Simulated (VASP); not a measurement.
# TlCl (Pm-3m) in VASP: notebook

TlCl is run at these levels: PBE; tasks: G0W0 quasiparticle levels.

All numbers are computed with VASP 6.6.1; they aren't measurements. Logs are shortened: lines on timing, memory, paths and dates and some standing lists are left out, and cuts for length are marked.

### 1 The cell of the first run

The structure is cubic, space group Pm-3m (No. 221). The conventional cell has a = 3.839 Å, b = 3.839 Å, c = 3.839 Å, α = 90.00°, β = 90.00°, γ = 90.00°. Within 4.4 Å of Tl (site symmetry m-3m) lie 8 Cl at 3.32 Å and 6 Tl at 3.84 Å. Cl (site symmetry m-3m) has 8 Tl at 3.32 Å and 6 Cl at 3.84 Å within 4.4 Å.

### 2 G0W0 quasiparticle levels, PBE

File POSCAR:

```
TlCl
1.0
    3.8388256334      0.0000000000      0.0000000000
    0.0000000000      3.8388256334      0.0000000000
    0.0000000000      0.0000000000      3.8388256334
Tl Cl
1 1
Direct
    0.0000000000      0.0000000000      0.0000000000
    0.5000000000      0.5000000000      0.5000000000
```

File INCAR.step1:

```
SYSTEM = TlCl
PREC = Accurate ; ENCUT = 500
EDIFF = 1E-8 ; ISMEAR = 0
SIGMA = 0.01 ; LREAL = .FALSE.
LASPH = .TRUE. ; NELM = 100
ALGO = Normal ; LWAVE = .TRUE.
LCHARG = .FALSE. ; GGA = PE
```

File INCAR.step2:

```
SYSTEM = TlCl
PREC = Accurate ; ENCUT = 500
EDIFF = 1E-8 ; ISMEAR = 0
SIGMA = 0.01 ; LREAL = .FALSE.
LASPH = .TRUE. ; NELM = 1
ALGO = Exact ; LWAVE = .TRUE.
LCHARG = .FALSE. ; GGA = PE
NBANDS = 86 ; LOPTICS = .TRUE.
ISTART = 1
```

File INCAR.step3:

```
SYSTEM = TlCl
PREC = Accurate ; ENCUT = 500
EDIFF = 1E-8 ; ISMEAR = 0
SIGMA = 0.01 ; LREAL = .FALSE.
LASPH = .TRUE. ; ALGO = EVGW0
LWAVE = .FALSE. ; LCHARG = .FALSE.
GGA = PE ; NELMGW = 1
NBANDS = 86 ; ENCUTGW = 150.0
NOMEGA = 96 ; PRECFOCK = Fast
ISTART = 1 ; NBANDSGW = 19
OMEGAMAX = 20
```

File KPOINTS:

```
regular mesh
0
G
  4 4 4
  0 0 0
```

Potentials or basis: VASP PAW PBE potentials, release 64 (Tl_d_GW, Cl_GW).

Command:

```sh
> cat potpaw_PBE.64/Tl_d_GW/POTCAR potpaw_PBE.64/Cl_GW/POTCAR > POTCAR
> cp INCAR.step1 INCAR
> mpirun -np 1 vasp_std > vasp.out
> cp INCAR.step2 INCAR
> mpirun -np 1 vasp_std > vasp.out
> cp INCAR.step3 INCAR
> mpirun -np 1 vasp_std > vasp.out
```

OUTCAR:

```text
SYSTEM = TlCl
   PREC = Accurate
   ENCUT = 500
   EDIFF = 1E-8
   ISMEAR = 0
   LREAL = .FALSE.
   LASPH = .TRUE.
   GGA = PE
   NELMGW = 1
   ENCUTGW = 150.0
   PRECFOCK = Fast
   ISTART = 1

 ion  position               nearest neighbor table
   1  0.000  0.000  0.000-
   2  0.500  0.500  0.500-

  LATTYP: Found a simple cubic cell.
 ALAT       =     3.8388256334

  Lattice vectors:

 A1 = (   3.8388256334,   0.0000000000,   0.0000000000)
 A2 = (   0.0000000000,   3.8388256334,   0.0000000000)
 A3 = (   0.0000000000,   0.0000000000,   3.8388256334)

Analysis of symmetry for initial positions (statically):
=====================================================================
 Subroutine PRICEL returns:
 Original cell was already a primitive cell.

 Routine SETGRP: Setting up the symmetry group for a
 simple cubic supercell.

 Subroutine GETGRP returns: Found 48 space group operations
 (whereof 48 operations were pure point group operations)
 out of a pool of 48 trial point group operations.

The static configuration has the point symmetry O_h .

Analysis of symmetry for dynamics (positions and initial velocities):
=====================================================================
 Subroutine PRICEL returns:
 Original cell was already a primitive cell.

 Routine SETGRP: Setting up the symmetry group for a
 simple cubic supercell.

 Subroutine GETGRP returns: Found 48 space group operations
 (whereof 48 operations were pure point group operations)
 out of a pool of 48 trial point group operations.

The dynamic configuration has the point symmetry O_h .

 Subroutine INISYM returns: Found 48 space group operations
 (whereof 48 operations are pure point group operations),
 and found     1 'primitive' translations

----------------------------------------------------------------------------------------

                                     Primitive cell

  volume of cell :      56.5712

  direct lattice vectors                    reciprocal lattice vectors
     3.838825633  0.000000000  0.000000000     0.260496333  0.000000000  0.000000000
     0.000000000  3.838825633  0.000000000     0.000000000  0.260496333  0.000000000
     0.000000000  0.000000000  3.838825633     0.000000000  0.000000000  0.260496333

  length of vectors
     3.838825633  3.838825633  3.838825633     0.260496333  0.260496333  0.260496333

  position of ions in fractional coordinates (direct lattice)
     0.000000000  0.000000000  0.000000000
     0.500000000  0.500000000  0.500000000

  ion indices of the primitive-cell ions
   primitive index   ion index
                 1           1
                 2           2

----------------------------------------------------------------------------------------

 KPOINTS: regular mesh

Automatic generation of k-mesh.
 Grid dimensions read from file:
 generate k-points for:    4    4    4

 Generating k-lattice:

  Cartesian coordinates                     Fractional coordinates (reciprocal lattice)
     0.065124083  0.000000000  0.000000000     0.250000000  0.000000000  0.000000000
     0.000000000  0.065124083  0.000000000     0.000000000  0.250000000  0.000000000
     0.000000000  0.000000000  0.065124083     0.000000000  0.000000000  0.250000000

  Length of vectors
     0.065124083  0.065124083  0.065124083

  Shift w.r.t. Gamma in fractional coordinates (k-lattice)
     0.000000000  0.000000000  0.000000000

 Subroutine IBZKPT returns following result:
 ===========================================

 Found     10 irreducible k-points:

 Following reciprocal coordinates:
            Coordinates               Weight
  0.000000  0.000000  0.000000      1.000000
  0.250000  0.000000  0.000000      6.000000
  0.500000  0.000000  0.000000      3.000000
  0.250000  0.250000  0.000000     12.000000
  0.500000  0.250000  0.000000     12.000000
  0.500000  0.500000  0.000000      3.000000
  0.250000  0.250000  0.250000      8.000000
  0.500000  0.250000  0.250000     12.000000
  0.500000  0.500000  0.250000      6.000000
  0.500000  0.500000  0.500000      1.000000
   k-points           NKPTS =     10   k-points in BZ     NKDIM =     64   number of bands    NBANDS=     86
   number of dos      NEDOS =    301   number of ions     NIONS =      2
   total plane-waves  NPLWV =  21952
   dimension x,y,z NGX =    28 NGY =   28 NGZ =   28
   dimension x,y,z NGXF=    56 NGYF=   56 NGZF=   56
   ions per type =               1   1
   NGX,Y,Z   is equivalent  to a cutoff of  12.13, 12.13, 12.13 a.u.
   NGXF,Y,Z  is equivalent  to a cutoff of  24.25, 24.25, 24.25 a.u.
 SYSTEM =  TlCl
   PREC   = accura    normal or accurate (medium, high low for compatibility)
   ISTART =      1    job   : 0-new  1-cont  2-samecut
   ICHARG =      0    charge: 1-file 2-atom 10-const
   ISPIN  =      1    spin polarized calculation?
   LNONCOLLINEAR =      F non collinear calculations
   LSORBIT =      F    spin-orbit coupling
   LASPH  =      T    aspherical Exc in radial PAW
   ENCUT  =  500.0 eV  36.75 Ry    6.06 a.u.   7.00  7.00  7.00*2*pi/ulx,y,z
   NELM   =     60;   NELMIN=  2; NELMDL=  0     # of ELM steps
   EDIFF  = 0.1E-07   stopping-criterion for ELM
   LREAL  =      F    real-space projection
   EDIFFG = 0.1E-06   stopping-criterion for IOM
   NSW    =      0    number of steps for IOM
   IBRION =     -1    ionic relax: 0-MD 1-quasi-New 2-CG
   NFREE  =      0    steps in history (QN), initial steepest desc. (CG)
   ISIF   =      0    stress and relaxation
   ISYM   =      3    0-nonsym 1-usesym 2-fastsym
   POTIM  = 0.5000    time-step for ionic-motion
   TEBEG  =    0.0;   TEEND  =   0.0 temperature during run
   PSTRESS=    0.0 pullay stress
   NELECT =      22.0000    total number of electrons
   NUPDOWN=      -1.0000    fix difference up-down
   EMIN   =  10.00;   EMAX   =-10.00  energy-range for DOS
   EFERMI =   0.00;   METHOD = LEGACY
   ISMEAR =     0;   SIGMA  =   0.01  broadening in eV -4-tet -1-fermi 0-gaus
   EFERMI_NEDOS =   21; number of points for ismear=-14 and -15
   IALGO  =     38    algorithm
   IMIX   =      4    mixing-type and parameters
     AMIX     =   0.40;   BMIX     =  1.00
     AMIX_MAG =   1.60;   BMIX_MAG =  1.00
  volume/ion in A,a.u.               =      28.29       190.88
  Fermi-wavevector in a.u.,A,eV,Ry     =   1.194953  2.258133 19.427918  1.427912
  Thomas-Fermi vector in A             =   2.330930
   LORBIT       =      0    0 simple, 1 ext, 2 COOP (PROOUT), +10 PAW based schemes
   GGA     = PE    functional components
   LHFCALC =     T    Hartree Fock is set to
   PRECFOCK=fast      Normal, Fast or Accurate (Low or Medium for compatibility)
   ENCUT4O =  -1.0   cutoff for four orbital integrals eV
   NKREDX  =     1    reduce k-point grid by
   NKREDY  =     1    reduce k-point grid by
   NKREDZ  =     1    reduce k-point grid by
   AEXX    =    1.0000 exact exchange contribution
   HFSCREEN=    0.0000 screening length (either q_TF or 0.3 A-1)
   HFSCREENC=   0.0000 screening length for correlation (either q_TF or 0.3 A-1)
   ENCUTFOCK=  -1.0 apply spherical cutoff to Coloumb kernel
   IVDW    =     0    specifies the selected vdW correction
   LEPSILON=     F    determine dielectric tensor
   LRPA    =     F    only Hartree local field effects (RPA)
   LRPAFORCE           =     F    calculate RPA forces
   ENCUTGW             = 150.0    cutoff for response function in eV
   ENCUTGWSOFT         = 120.0    soft cutoff for Coulomb kernel in GW response function in eV
   ENCUTLF             =  -1.0    cutoff for local field effects
   NELMGW              =     1    number of iterations in solving QP/BSE equation
   NELMHF              =     1    number of iterations in the inner HF iteration
   NKREDLFX            =     1    NKREDLFY  =   1   NKREDLFZ  =   1
 non-spin polarized calculation
 Gauss-broadening in eV      SIGMA  =   0.01
  energy-cutoff  :      500.00
  volume of cell :       56.57
 maximum number of plane-waves:      1472
 NGX is ok and might be reduce to    28
  NGX = 16; NGY = 16; NGZ = 16
   NGX = 13   NGY = 13   NGZ = 13
 maximum number of plane-waves:       251

 QP shifts <psi_nk| G(iteration)W_0 |psi_nk>: iteration 1
 for sc-GW calculations column KS-energies equals QP-energies in previous step
 and V_xc(KS)=  KS-energies - (<T + V_ion + V_H > + <T+V_H+V_ion>^1  + <V_x>^1)

 k-point   1 :       0.0000    0.0000    0.0000
  band No.  KS-energies  QP-energies   sigma(KS)   V_xc(KS)     V^pw_x(r,r')   Z            occupation Imag(sigma)

      1    -124.2985    -135.6930     -27.3609     -11.8227     -34.7091       0.7333       2.0000       0.1163
      2     -12.8870     -13.1004     -15.1315     -14.8054     -23.9622       0.6544       2.0000       1.1451
      3      -9.0685     -11.4835     -19.3861     -16.1576     -23.6472       0.7480       2.0000       0.0739
      4      -9.0685     -11.4835     -19.3861     -16.1576     -23.6472       0.7480       2.0000       0.0739
      5      -8.8259     -11.3018     -19.6912     -16.4460     -23.9663       0.7629       2.0000       0.0649
      6      -8.8259     -11.3018     -19.6912     -16.4460     -23.9663       0.7629       2.0000       0.0649
[... 11 lines left out ...]
     18      14.7835      15.7959      -9.7593     -11.0996      -4.8947       0.7554       0.0000      -0.3599
     19      14.7835      15.7959      -9.7593     -11.0996      -4.8947       0.7554       0.0000      -0.3599

 k-point   2 :       0.2500    0.0000    0.0000
  band No.  KS-energies  QP-energies   sigma(KS)   V_xc(KS)     V^pw_x(r,r')   Z            occupation Imag(sigma)

      1    -124.2988    -135.6380     -27.3608     -11.8244     -34.7091       0.7298       2.0000       0.1164
      2     -12.7668     -12.9664     -15.2863     -14.9671     -24.0966       0.6252       2.0000       1.0786
      3      -9.0615     -11.4817     -19.4018     -16.1711     -23.6617       0.7491       2.0000       0.0735
      4      -8.9826     -11.4106     -19.4555     -16.2344     -23.7147       0.7538       2.0000       0.0806
      5      -8.8662     -11.3373     -19.6303     -16.3886     -23.9158       0.7623       2.0000       0.0754
      6      -8.8662     -11.3373     -19.6303     -16.3886     -23.9158       0.7623       2.0000       0.0754
[... 11 lines left out ...]
     18      14.7609      15.8296      -9.6456     -11.0414      -4.8241       0.7655       0.0000      -0.3270
     19      14.8431      15.7154      -9.0202     -10.1247      -4.1395       0.7897       0.0000      -0.4588
[... 142 lines left out ...]
      1    -124.2988    -135.6355     -27.3607     -11.8248     -34.7090       0.7297       2.0000       0.1165
      2     -12.4400     -12.6374     -15.7081     -15.3863     -24.4119       0.6133       2.0000       0.9505
      3      -8.9457     -11.3998     -19.4977     -16.2633     -23.7969       0.7587       2.0000       0.0921
      4      -8.9457     -11.3998     -19.4977     -16.2633     -23.7969       0.7587       2.0000       0.0921
      5      -8.9237     -11.3440     -19.4962     -16.3007     -23.8239       0.7574       2.0000       0.0969
      6      -8.8652     -11.3142     -19.6173     -16.3901     -23.8603       0.7589       2.0000       0.0752
[... 11 lines left out ...]
     18      16.6194      17.9351      -9.9802     -11.6684      -4.8854       0.7793       0.0000      -0.6396
     19      17.1401      18.3187     -10.5744     -12.1209      -5.0583       0.7621       0.0000      -0.6344

 k-point  10 :       0.5000    0.5000    0.5000
  band No.  KS-energies  QP-energies   sigma(KS)   V_xc(KS)     V^pw_x(r,r')   Z            occupation Imag(sigma)

      1    -124.2990    -135.5519     -27.3606     -11.8258     -34.7090       0.7244       2.0000       0.1165
      2     -12.3409     -12.5108     -15.7785     -15.4992     -24.4949       0.6082       2.0000       0.9336
      3      -9.0051     -11.4518     -19.3928     -16.1665     -23.7125       0.7584       2.0000       0.1145
      4      -9.0051     -11.4518     -19.3928     -16.1665     -23.7125       0.7584       2.0000       0.1145
      5      -9.0051     -11.4518     -19.3928     -16.1665     -23.7125       0.7584       2.0000       0.1145
      6      -8.7572     -11.2244     -19.7582     -16.5310     -23.9964       0.7645       2.0000       0.0757
[... 11 lines left out ...]
     18      17.3353      18.5743     -10.7531     -12.3751      -5.1940       0.7638       0.0000      -0.6717
     19      17.3353      18.5743     -10.7531     -12.3751      -5.1940       0.7638       0.0000      -0.6717
```

Run time: 4.8 min. Hardware: 1 thread of Intel Xeon Platinum 8259CL at 2.50GHz (Skylake/Cascade Lake), shared host; peak memory 0.69 GiB.

Results:

| Item | Value |
| --- | --- |
| Quasiparticle gap | 3.13 eV |
| Least direct quasiparticle gap | 3.13 eV |
| Band gap of the starting levels on the mesh | 2.09 eV |
| Least direct gap of the starting levels on the mesh | 2.09 eV |

Caveat: the k points lie up to 0.41 Å⁻¹ apart; bands, screening cutoff and mesh are small and nothing is extrapolated, so the quasiparticle values aren't converged; spin-orbit coupling is left out, which moves the levels of the heavy elements.

(Part 1 of 2 ends here.)
